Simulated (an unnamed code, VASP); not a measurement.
## One calculation of Si7Ge, two programs

```
Si Ge
1.0
     0.00000   -5.45918    0.00000
     0.00000    0.00000   -5.45918
    11.16835    0.00000    0.00000
Si Ge
14 2
Direct
  0.74740 0.74740 0.67402
  0.74740 0.74740 0.18521
  0.50000 0.50000 0.55054
  0.50000 0.50000 0.06174
  0.50000 0.00000 0.79495
  0.50000 0.00000 0.30614
  0.00000 0.50000 0.79495
  0.00000 0.50000 0.30614
  0.74740 0.25260 0.91588
  0.74740 0.25260 0.42707
  0.25260 0.74740 0.91588
  0.25260 0.74740 0.42707
  0.25260 0.25260 0.67402
  0.25260 0.25260 0.18521
  0.00000 0.00000 0.55054
  0.00000 0.00000 0.06174
```

Alike in both runs: task single point; functional PBEsol; k mesh 6 × 6 × 3; occupations gaussian, width 0.03 eV; no spin polarisation.

|  | VASP | unnamed code |
| --- | --- | --- |
| version | VASP 6.6.1 | unnamed code |
| potentials or method | VASP PAW PBE potentials, release 64 (Si, Ge_d) | scalar-relativistic, plane waves, PAW |
| plane-wave cutoff (eV) | 520 | 420 |
| valence electrons in the cell | 84 | 84 |

```csv
,VASP,unnamed code,unnamed code less VASP
gap on the k mesh at the Fermi level (eV),0.07,0.07,+0.001
least direct gap on the mesh (eV),0.10,0.10,-0.003
pressure (GPa),-1.6,-1.7,-0.08
"traceless stress, the component that is largest in VASP (GPa)",-1.65,-1.64,+0.008
rms of the force components (eV/Å),0.450,0.449,-0.0014
```

VASP's potentials were made for PBE, not for PBEsol. Atom by atom the forces differ by 0.004 eV/Å (rms over components).

How long it took:

- unnamed code: 21 s of wall time on 2 threads of an Intel Xeon Platinum 8175M (Skylake/Cascade Lake), started by `dft run input.yaml --threads 2 --pin off --max-ram 5120MiB --backend cpu --events-out ev --progress --plain --runs-dir out`.

Each time is that of a single run on a shared host, so it is rough. A time includes anything else that the run computed. The unnamed code was a development build. These times show the scale of the cost.
